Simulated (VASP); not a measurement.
# Ir (P6_3/mmc) in VASP: further runs

Ir is run at these levels: PBEsol; tasks: single point.

All numbers are computed with VASP 6.6.1; they aren't measurements. Logs are shortened: lines on timing, memory, paths and dates and some standing lists are left out, and cuts for length are marked.

**1. The cell of the first run**

It takes space group P6_3/mmc (No. 194, hexagonal). Conventional cell: a = 2.719 Å, b = 2.719 Å, c = 4.408 Å, α = 90.00°, β = 90.00°, γ = 120.00°. Ir (site symmetry -6m2) has 12 Ir at 2.71 to 2.72 Å within 3.6 Å.

This isn't the form of Ir at room conditions, which is fcc.

**2. Single point, PBEsol, collinear spin (14.11 Å³/atom)**

File INCAR:

```
  ALGO = Normal
  EDIFF = 1E-6
  ENCUT = 560
  GGA = PS
  GGA_COMPAT = False
  ISIF = 2
  ISMEAR = 0
  ISPIN = 2
  LASPH = True
  LCHARG = False
  LMAXMIX = 4
  LORBIT = 11
  LREAL = False
  LWAVE = False
  MAGMOM = 0.2 0.2
  NBANDS = 28
  NELM = 200
  NUPDOWN = 0.4
  PREC = Accurate
  SIGMA = 0.15
```

File KPOINTS:

```
k-points
0
Gamma
  21 21 12
```

File POSCAR:

```
Ir
1.0
    2.7188340441      0.0000000000      0.0000000000
   -1.3594170221      2.3545793509      0.0000000000
    0.0000000000      0.0000000000      4.4080676386
Ir
2
Direct
    0.6666666667      0.3333333333      0.7500000000
    0.3333333333      0.6666666667      0.2500000000
```

Potentials or basis: VASP PAW PBE potentials, release 64 (Ir_sv_GW).

The run is started by

```sh
> cat potpaw_PBE.64/Ir_sv_GW/POTCAR > POTCAR
> mpirun -np 1 vasp_std > vasp.out
```

OUTCAR:

```text
EDIFF = 1E-6
   ENCUT = 560
   GGA = PS
   ISIF = 2
   ISMEAR = 0
   ISPIN = 2
   LASPH = True
   LORBIT = 11
   LREAL = False
   NELM = 200
   NUPDOWN = 0.4
   PREC = Accurate

 ion  position               nearest neighbor table
   1  0.667  0.333  0.750-   2 2.71   2 2.71   2 2.71   2 2.71   2 2.71   2 2.71
   2  0.333  0.667  0.250-   1 2.71   1 2.71   1 2.71   1 2.71   1 2.71   1 2.71

  LATTYP: Found a hexagonal cell.
 ALAT       =     2.7188340441
 C/A-ratio  =     1.6213080928

  Lattice vectors:

 A1 = (   2.7188340441,   0.0000000000,   0.0000000000)
 A2 = (  -1.3594170221,   2.3545793509,   0.0000000000)
 A3 = (   0.0000000000,   0.0000000000,   4.4080676386)

Analysis of symmetry for initial positions (statically):
=====================================================================
 Subroutine PRICEL returns:
 Original cell was already a primitive cell.

 Routine SETGRP: Setting up the symmetry group for a
 hexagonal supercell.

 Subroutine GETGRP returns: Found 24 space group operations
 (whereof 12 operations were pure point group operations)
 out of a pool of 24 trial point group operations.

The static configuration has the point symmetry D_3d.
 The point group associated with its full space group is D_6h.

Analysis of symmetry for dynamics (positions and initial velocities):
=====================================================================
 Subroutine PRICEL returns:
 Original cell was already a primitive cell.

 Routine SETGRP: Setting up the symmetry group for a
 hexagonal supercell.

 Subroutine GETGRP returns: Found 24 space group operations
 (whereof 12 operations were pure point group operations)
 out of a pool of 24 trial point group operations.

The dynamic configuration has the point symmetry D_3d.
 The point group associated with its full space group is D_6h.

Analysis of structural, dynamic, and magnetic symmetry:
=====================================================================
 Subroutine PRICEL returns:
 Original cell was already a primitive cell.

 Routine SETGRP: Setting up the symmetry group for a
 hexagonal supercell.

 Subroutine GETGRP returns: Found 24 space group operations
 (whereof 12 operations were pure point group operations)
 out of a pool of 24 trial point group operations.

The overall configuration has the point symmetry D_3d.
 The point group associated with its full space group is D_6h.

 Subroutine INISYM returns: Found 24 space group operations
 (whereof 12 operations are pure point group operations),
 and found     1 'primitive' translations

----------------------------------------------------------------------------------------

                                     Primitive cell

  volume of cell :      28.2192

  direct lattice vectors                    reciprocal lattice vectors
     2.718834044  0.000000000  0.000000000     0.367804722  0.212352155  0.000000000
    -1.359417022  2.354579351  0.000000000     0.000000000  0.424704311  0.000000000
     0.000000000  0.000000000  4.408067639     0.000000000  0.000000000  0.226856773

  length of vectors
     2.718834044  2.718834044  4.408067639     0.424704311  0.424704311  0.226856773

  position of ions in fractional coordinates (direct lattice)
     0.666666667  0.333333333  0.750000000
     0.333333333  0.666666667  0.250000000

  ion indices of the primitive-cell ions
   primitive index   ion index
                 1           1
                 2           2

----------------------------------------------------------------------------------------

 KPOINTS: k-points

Automatic generation of k-mesh.
 Grid dimensions read from file:
 generate k-points for:   21   21   12

 Generating k-lattice:

  Cartesian coordinates                     Fractional coordinates (reciprocal lattice)
     0.017514511  0.010112007  0.000000000     0.047619048  0.000000000  0.000000000
     0.000000000  0.020224015  0.000000000     0.000000000  0.047619048  0.000000000
     0.000000000  0.000000000  0.018904731     0.000000000  0.000000000  0.083333333

  Length of vectors
     0.020224015  0.020224015  0.018904731

  Shift w.r.t. Gamma in fractional coordinates (k-lattice)
     0.000000000  0.000000000  0.000000000

 Subroutine IBZKPT returns following result:
 ===========================================

 Found    336 irreducible k-points:

 Following reciprocal coordinates:
            Coordinates               Weight
  0.000000  0.000000  0.000000      1.000000
  0.047619 -0.000000  0.000000      6.000000
  0.095238  0.000000  0.000000      6.000000
  0.142857  0.000000  0.000000      6.000000
  0.190476  0.000000  0.000000      6.000000
  0.238095  0.000000  0.000000      6.000000
[... 16 lines left out ...]
  0.142857  0.095238  0.000000     12.000000
  0.190476  0.095238  0.000000     12.000000
 [... further k-points ...]
   k-points           NKPTS =    336   k-points in BZ     NKDIM =    336   number of bands    NBANDS=     28
   number of dos      NEDOS =    301   number of ions     NIONS =      2
   total plane-waves  NPLWV =  20736
   dimension x,y,z NGX =    24 NGY =   24 NGZ =   36
   dimension x,y,z NGXF=    48 NGYF=   48 NGZF=   72
   ions per type =               2
   NGX,Y,Z   is equivalent  to a cutoff of  14.68, 14.68, 13.58 a.u.
   NGXF,Y,Z  is equivalent  to a cutoff of  29.35, 29.35, 27.15 a.u.
 SYSTEM =  unknown system
   PREC   = accura    normal or accurate (medium, high low for compatibility)
   ISTART =      0    job   : 0-new  1-cont  2-samecut
   ICHARG =      2    charge: 1-file 2-atom 10-const
   ISPIN  =      2    spin polarized calculation?
   LNONCOLLINEAR =      F non collinear calculations
   LSORBIT =      F    spin-orbit coupling
   LASPH  =      T    aspherical Exc in radial PAW
   ENCUT  =  560.0 eV  41.16 Ry    6.42 a.u.   5.25  5.25  8.51*2*pi/ulx,y,z
   NELM   =    200;   NELMIN=  2; NELMDL= -5     # of ELM steps
   EDIFF  = 0.1E-05   stopping-criterion for ELM
   LREAL  =      F    real-space projection
   EDIFFG = 0.1E-04   stopping-criterion for IOM
   NSW    =      0    number of steps for IOM
   IBRION =     -1    ionic relax: 0-MD 1-quasi-New 2-CG
   NFREE  =      0    steps in history (QN), initial steepest desc. (CG)
   ISIF   =      2    stress and relaxation
   ISYM   =      2    0-nonsym 1-usesym 2-fastsym
   POTIM  = 0.5000    time-step for ionic-motion
   TEBEG  =    0.0;   TEEND  =   0.0 temperature during run
   PSTRESS=    0.0 pullay stress
   NELECT =      34.0000    total number of electrons
   NUPDOWN=       0.4000    fix difference up-down
   EMIN   =  10.00;   EMAX   =-10.00  energy-range for DOS
   EFERMI =   0.00;   METHOD = LEGACY
   ISMEAR =     0;   SIGMA  =   0.15  broadening in eV -4-tet -1-fermi 0-gaus
   EFERMI_NEDOS =   21; number of points for ismear=-14 and -15
   IALGO  =     38    algorithm
   IMIX   =      4    mixing-type and parameters
     AMIX     =   0.40;   BMIX     =  1.00
     AMIX_MAG =   1.60;   BMIX_MAG =  1.00
  volume/ion in A,a.u.               =      14.11        95.22
  Fermi-wavevector in a.u.,A,eV,Ry     =   1.742020  3.291940 41.288680  3.034632
  Thomas-Fermi vector in A             =   2.814365
   LORBIT       =     11    0 simple, 1 ext, 2 COOP (PROOUT), +10 PAW based schemes
   GGA     = PS    functional components
   LHFCALC =     F    Hartree Fock is set to
   AEXX    =    0.0000 exact exchange contribution
   IVDW    =     0    specifies the selected vdW correction
   LEPSILON=     F    determine dielectric tensor
   LRPA    =     F    only Hartree local field effects (RPA)
 spin polarized calculation
 Gauss-broadening in eV      SIGMA  =   0.15
  energy-cutoff  :      560.00
  volume of cell :       28.22
 maximum number of plane-waves:       867
 NGX is ok and might be reduce to    24

 number of electron      34.0000000 magnetization       0.4000000

 Free energy of the ion-electron system (eV)
  ---------------------------------------------------
  ext. energy  EPLUGINS =         0.00000000
  ---------------------------------------------------
  free energy    TOTEN  =       -20.63247853 eV

  energy without entropy =      -20.60564111  energy(sigma->0) =      -20.61905982

 E-fermi :  12.8037     XC(G=0): -14.7216

 val. band max:       13.0162182943   @ k =   0.3333   0.3333   0.2500
 cond. band min:      12.8049624849   @ k =   0.3810   0.2381   0.0833
 fundamental gap:     -0.2112558094
 Fermi energy:        13.0188855933

 spin component 1

 k-point     1 :       0.0000    0.0000    0.0000
  band No.  band energies     occupation
      1     -80.2751      1.00000
      2     -80.2073      1.00000
      3     -37.4880      1.00000
      4     -36.7827      1.00000
      5     -36.7827      1.00000
      6     -36.6778      1.00000
[... 20 lines left out ...]
     27      34.6721      0.00000
     28      34.6721      0.00000
[... 683 lines left out ...]
 k-point    24 :       0.1905    0.0952    0.0000
  band No.  band energies     occupation
      1     -80.2451      1.00000
      2     -80.1943      1.00000
      3     -37.3447      1.00000
      4     -37.0613      1.00000
      5     -36.9925      1.00000
      6     -36.8616      1.00000
[... 20 lines left out ...]
     27      33.2953      0.00000
     28      35.5394      0.00000

 [... further k-points ...]

 spin component 2

 k-point     1 :       0.0000    0.0000    0.0000
  band No.  band energies     occupation
      1     -80.1684      1.00000
      2     -80.1006      1.00000
      3     -37.3534      1.00000
      4     -36.6542      1.00000
      5     -36.6542      1.00000
      6     -36.5417      1.00000
[... 20 lines left out ...]
     27      34.7284      0.00000
     28      34.7284      0.00000
[... 683 lines left out ...]
 k-point    24 :       0.1905    0.0952    0.0000
  band No.  band energies     occupation
      1     -80.1383      1.00000
      2     -80.0876      1.00000
      3     -37.2098      1.00000
      4     -36.9333      1.00000
      5     -36.8644      1.00000
      6     -36.7332      1.00000
[... 20 lines left out ...]
     27      33.3509      0.00000
     28      35.6097      0.00000

 [... further k-points ...]

------------------------ aborting loop because EDIFF is reached ----------------------------------------

  FORCE on cell =-STRESS in cart. coord.  units (eV):
  Direction    XX          YY          ZZ          XY          YZ          ZX
  --------------------------------------------------------------------------------------
  -------------------------------------------------------------------------------------
  Total       -0.2435366     -0.2435366     -0.2609908      0.0000000     -0.0000000      0.0000000
  in kB      -13.8270806    -13.8270806    -14.8180662      0.0000000     -0.0000000      0.0000000
  external PRESSURE =     -14.1574091 kB  Pullay stress =       0.0000000 kB

 VOLUME and BASIS-vectors are now :
 -----------------------------------------------------------------------------
  energy-cutoff  :      560.00
  volume of cell :       28.22
      direct lattice vectors                 reciprocal lattice vectors
     2.718834044  0.000000000  0.000000000     0.367804722  0.212352155  0.000000000
    -1.359417022  2.354579351  0.000000000     0.000000000  0.424704311  0.000000000
     0.000000000  0.000000000  4.408067639     0.000000000  0.000000000  0.226856773

 POSITION                                       TOTAL-FORCE (eV/Angst)
 -----------------------------------------------------------------------------------
      1.35942      0.78486      3.30605        -0.000000      0.000000      0.000000
     -0.00000      1.56972      1.10202         0.000000     -0.000000      0.000000
 -----------------------------------------------------------------------------------
    total drift:                               -0.000000      0.000000     -0.000000

  FREE ENERGIE OF THE ION-ELECTRON SYSTEM (eV)
  ---------------------------------------------------
  free  energy   TOTEN  =       -20.6324785286 eV

  energy  without entropy=      -20.6056411117  energy(sigma->0) =      -20.61905982

 total charge

# of ion       s       p       d       f       tot
--------------------------------------------------
    1        4.031   6.113   6.299   0.026  16.469
    2        4.031   6.113   6.299   0.026  16.469
--------------------------------------------------
tot          8.062  12.226  12.599   0.051  32.938

 magnetization (x)

# of ion       s       p       d       f       tot
--------------------------------------------------
    1        0.010   0.001   0.190   0.001   0.202
    2        0.010   0.001   0.190   0.001   0.202
--------------------------------------------------
tot          0.020   0.002   0.381   0.001   0.404
```

Wall time 2.8 min (1 thread of Intel Xeon 6975P-C (Granite Rapids), shared host); peak memory 0.49 GiB.

Results:

```
Free energy                                           : -20.6325 eV
Pressure                                              : -1.4 GPa
Net moment                                            : 0.40 μB per cell
Site moments                                          : Ir +0.20 μB
Valence electrons inside the program's atomic spheres : Ir 16.47
```

Caveat: the PAW data sets were made with another functional, which shifts forces and pressure a little; spin-orbit coupling is left out, which moves the levels of the heavy elements; the total moment is fixed, so each spin has its own Fermi level and the state may be an excited one.

**3. Single point, PBEsol, collinear spin (16.65 Å³/atom)**

This run uses another cell than the first one, of 16.65 Å³/atom.

File INCAR:

```
SYSTEM = Ir
PREC = Accurate ; ENCUT = 520
EDIFF = 1E-6 ; ISMEAR = 0
SIGMA = 0.15 ; LREAL = .FALSE.
LASPH = .TRUE. ; NELM = 150
ALGO = Normal ; ISIF = 2
LWAVE = .FALSE. ; LCHARG = .FALSE.
ISPIN = 2 ; MAGMOM = 0.6 0.6
LORBIT = 11 ; NUPDOWN = 1.2
LMAXMIX = 4 ; GGA = PS
NBANDS = 20
```

File KPOINTS:

```
Automatic mesh
0
G
  21 21 12
  0 0 0
```

File POSCAR:

```
Ir
1.0
    2.8730332727      0.0000000000      0.0000000000
   -1.4365166364      2.4881198000      0.0000000000
    0.0000000000      0.0000000000      4.6580720957
Ir
2
Direct
    0.6666666667      0.3333333333      0.7500000000
    0.3333333333      0.6666666667      0.2500000000
```

Potentials or basis: VASP PAW PBE potentials, release 64 (Ir).

The run is started by

```sh
> cat potpaw_PBE.64/Ir/POTCAR > POTCAR
> mpirun -np 1 vasp_std > vasp.out
```

Run time: 4.9 min. Hardware: 1 thread of Intel Xeon 8259CL, shared host; peak memory 0.41 GiB.

Results (log left out):

```
Free energy                                           : -18.6296 eV
Pressure                                              : -39.0 GPa
Net moment                                            : 1.20 μB per cell
Site moments                                          : Ir +0.59 μB
Valence electrons inside the program's atomic spheres : Ir 7.92
```

Stress tensor (GPa, compression positive):
```
-38.65   0.00   0.00
  0.00 -38.65   0.00
  0.00   0.00 -39.84
```

Caveat: the cell stands under tension; the PAW data sets were made with another functional, which shifts forces and pressure a little; spin-orbit coupling is left out, which moves the levels of the heavy elements; the total moment is fixed, so each spin has its own Fermi level and the state may be an excited one.

**4. Single point, PBEsol, collinear spin (16.65 Å³/atom)**

This run uses another cell than the first one, of 16.65 Å³/atom.

File INCAR:

```
SYSTEM = Ir
ALGO = Normal
EDIFF = 1E-7
ENCUT = 520
GGA = PS
ISIF = 2
ISMEAR = 0
ISPIN = 2
LASPH = .TRUE.
LCHARG = .FALSE.
LMAXMIX = 4
LORBIT = 11
LREAL = .FALSE.
LWAVE = .FALSE.
MAGMOM = 0.7 0.7
NBANDS = 20
NELM = 150
NUPDOWN = 1.4
PREC = Accurate
SIGMA = 0.15
```

File KPOINTS:

```
k-points
0
G
  21 21 12
  0 0 0
```

POSCAR is that of step 3.

The run is started by

```sh
> cat potpaw_PBE.64/Ir/POTCAR > POTCAR
> mpirun -np 1 vasp_std > vasp.out
```

It took 8.6 min on 1 thread of Intel Xeon 8259CL, shared host; peak memory 0.41 GiB.

The run converged. Its results:

```yaml
Free_energy: -18.5888 eV
Pressure: -38.3 GPa
Net_moment: 1.40 μB per cell
Site_moments: Ir +0.69 μB
Valence_electrons_inside_the_program's_atomic_spheres: Ir 7.92
```

Stress tensor (GPa, compression positive):
```
-37.93   0.00   0.00
  0.00 -37.93   0.00
  0.00   0.00 -39.08
```

Caveat: the cell stands under tension; the PAW data sets were made with another functional, which shifts forces and pressure a little; spin-orbit coupling is left out, which moves the levels of the heavy elements; the total moment is fixed, so each spin has its own Fermi level and the state may be an excited one.

**5. The runs side by side**

```csv
potentials or basis,fixed moment (μB),cell,cutoff (eV),pressure (GPa),moment (μB)
"VASP PAW PBE potentials, release 64 (Ir_sv_GW)",0.4,"a = 2.719, b = 2.719, c = 4.408 Å, angles 90.0, 90.0, 120.0°, 2 atoms",560,-1.4,0.40
"VASP PAW PBE potentials, release 64 (Ir)",1.2,"a = 2.873, b = 2.873, c = 4.658 Å, angles 90.0, 90.0, 120.0°, 2 atoms",520,-39.0,1.20
"VASP PAW PBE potentials, release 64 (Ir)",1.4,"a = 2.873, b = 2.873, c = 4.658 Å, angles 90.0, 90.0, 120.0°, 2 atoms",520,-38.3,1.40
```

Alike in all rows: task single point; level PBEsol; spin collinear; k mesh 21 × 21 × 12; smearing gaussian 0.15 eV.

Caveats: the PAW data sets were made with another functional, which shifts forces and pressure a little; spin-orbit coupling is left out, which moves the levels of the heavy elements; the total moment is fixed, so each spin has its own Fermi level and the state may be an excited one; the cell stands under tension (at least some runs).

Total energies depend on the potentials used, so only differences within one code and one set of settings carry meaning.
